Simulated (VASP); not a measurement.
Here is a VASP 6.6.1 calculation.

Contents of INCAR:

```
PREC     = Accurate       # precision mode
ENCUT    = 400            # plane-wave cutoff, eV
EDIFF    = 1E-6           # SCF threshold, eV
ISMEAR   = 0              # smearing method
SIGMA    = 0.04           # smearing width, eV
LREAL    = F              # projectors in reciprocal space
LASPH    = T              # aspherical terms in the spheres
NELM     = 120            # most SCF steps
ALGO     = Normal         # electronic algorithm
ISIF     = 2              # what is computed and relaxed
LWAVE    = F              # write WAVECAR
LCHARG   = F              # write CHGCAR
LDIPOL   = T            
IDIPOL   = 3            
DIPOL    = 0.5 0.5 0.624
GGA      = PS             # functional
IVDW     = 13             # dispersion correction
NBANDS   = 49             # bands
GGA_COMPAT= F            
NELMDL   = -8
```

The input KPOINTS:

```
Automatic mesh
0
Gamma
  9 9 1
```

Contents of POSCAR:

```
MoS2
1.0
    0.0000000284      5.4129525108      0.0000000000
   -4.6877543980     -2.7064762308      0.0000000000
    0.0000000000      0.0000000000     24.4730624606
S Mo
6 3
Direct
    0.3332443013      0.8332409973      0.5595032220
   -0.0000033040      0.1667556987      0.5595032220
    0.6667590027      0.5000033040      0.5595032220
    0.3332830589      0.8334232296      0.6878676914
    0.0001401707      0.1667169411      0.6878676914
    0.6665767704      0.4998598293      0.6878676914
    0.6667431256      0.1666430542      0.6242273935
    0.3333569458      0.5001000715      0.6242273935
   -0.0001000715      0.8332568744      0.6242273935
```

Potentials or basis: VASP PAW PBE potentials, release 64 (S, Mo_sv).

The run is started by

```console
$ cat potpaw_PBE.64/S/POTCAR potpaw_PBE.64/Mo_sv/POTCAR > POTCAR
$ mpirun -np 1 vasp_std > vasp.out
```

Problem. Estimate the band gap on the k mesh.

Solution. 1.88 eV.

Problem. What does it give for the largest force?

Solution. 0.415 eV/Å.

Problem. Predict the dispersion energy per atom.

Solution. -0.171 eV.

Forces in eV/Å, atoms in the order of the input:
```
S   -0.008  0.001  0.385
S    0.004  0.007  0.385
S    0.003 -0.007  0.385
S    0.003  0.004  0.030
S    0.002 -0.005  0.030
S   -0.006  0.001  0.030
Mo   0.000 -0.014 -0.414
Mo   0.012  0.007 -0.414
Mo  -0.012  0.007 -0.414
```

Caveat: the PAW data sets were made with another functional, which shifts forces and pressure a little.

The PBEsol+D4 single point behind this (9 atoms in its input) took 11 min on one MPI rank of Intel Xeon 8259CL. The host was shared with other jobs.
